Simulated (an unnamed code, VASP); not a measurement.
**Au in VASP and in the unnamed code**

```
Au
1.0
     2.72193    0.00000    0.00000
    -1.36097    2.35726    0.00000
     0.00000    0.00000    4.67081
Au
2
Direct
  0.33333 0.66667 0.75000
  0.66667 0.33333 0.25000
```

Change from the starting cell: strain -0.050 along x and y, -0.025 along z, atoms carried along.

Alike in both runs: task single point; functional PBEsol; k mesh 24 × 24 × 12; occupations gaussian, width 0.15 eV; no spin polarisation.

```csv
,VASP,unnamed code
version,VASP 6.6.1,unnamed code
potentials or method,"VASP PAW PBE potentials, release 64 (Au)","scalar-relativistic, plane waves, PAW"
plane-wave cutoff (eV),520,420
valence electrons in the cell,22,38
```

|  | VASP | unnamed code | unnamed code less VASP |
| --- | --- | --- | --- |
| gap on the k mesh at the Fermi level (eV) | none | none | - |
| pressure (GPa) | 32.0 | 32.3 | +0.33 |
| traceless stress, the component that is largest in VASP (GPa) | -4.30 | -4.31 | -0.004 |

VASP's potentials were made for PBE, not for PBEsol. A gap of «none» marks a metal or a gap that the smearing closes. Both programs put the cell under a high pressure, so it lies far from rest at this level. VASP's potentials hold 22 valence electrons a cell and the unnamed code's 38, so a difference there can come from the potentials and not from the codes.

Neither program's run includes spin-orbit coupling.

Cost of the runs:

- unnamed code: 2.9 s of wall time on 2 threads of an Intel Xeon 6975P-C (Granite Rapids), started by `dft run input.yaml --threads 2 --pin off --max-ram 5120MiB --backend cpu --events-out ev --progress --plain --runs-dir out`.

Each run was timed once on a shared host, so it is rough. A time includes anything else that the run computed. The unnamed code was a development build. These times show the scale of the cost.
